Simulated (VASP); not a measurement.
The system is Pd.

```xyz
1
Lattice="-1.5432 1.5432 1.5432 1.5432 -1.5432 1.5432 1.5432 1.5432 -1.5432" Properties=species:S:1:pos:R:3 pbc="T T T"
Pd    0.0000    0.0000    0.0000
```

This isn't the form of Pd at room conditions, which is fcc.

* Program: VASP 6.6.1
* Task: relaxation of cell and atoms
* Functional: LDA
* Potentials or basis: VASP PAW LDA potentials, release 64 (Pd)
* Cutoff: 500 eV
* k mesh: 14 × 14 × 14
* Occupations: gaussian, width 0.1 eV
* Spin: no spin polarisation

At the start: pressure -5.9 GPa; volume 14.70 Å³/atom.

Problem. Where does the relaxation end?

Solution. Over 4 steps the energy falls by 7.9 meV/atom and the volume is 14.28 Å³/atom (-2.9 %); space group Im-3m (No. 229, to 0.1 Å) before and after.

The path:
| step | energy change (eV) | largest force (eV/Å) | pressure (GPa) | volume (Å³) |
| --- | --- | --- | --- | --- |
| 1 | 0.0000 | 0.0000 | -5.87 | 14.70 |
| 2 | 0.0180 | 0.0000 | 12.57 | 13.58 |
| 3 | -0.0079 | 0.0000 | -0.10 | 14.29 |
| 4 | -0.0079 | 0.0000 | 0.02 | 14.28 |

Final structure:
```
Pd
1.0
    -1.52834    1.52834    1.52834
     1.52834   -1.52834    1.52834
     1.52834    1.52834   -1.52834
Pd
1
Cartesian
  3.0567 0.0000 0.0000
```

Time and hardware: the LDA cell relaxation behind this needed 25 s of wall time on one MPI rank of Intel Xeon 8481C. Launch command: `mpirun -np 1 vasp_std > vasp.out`. The host was shared with other jobs.
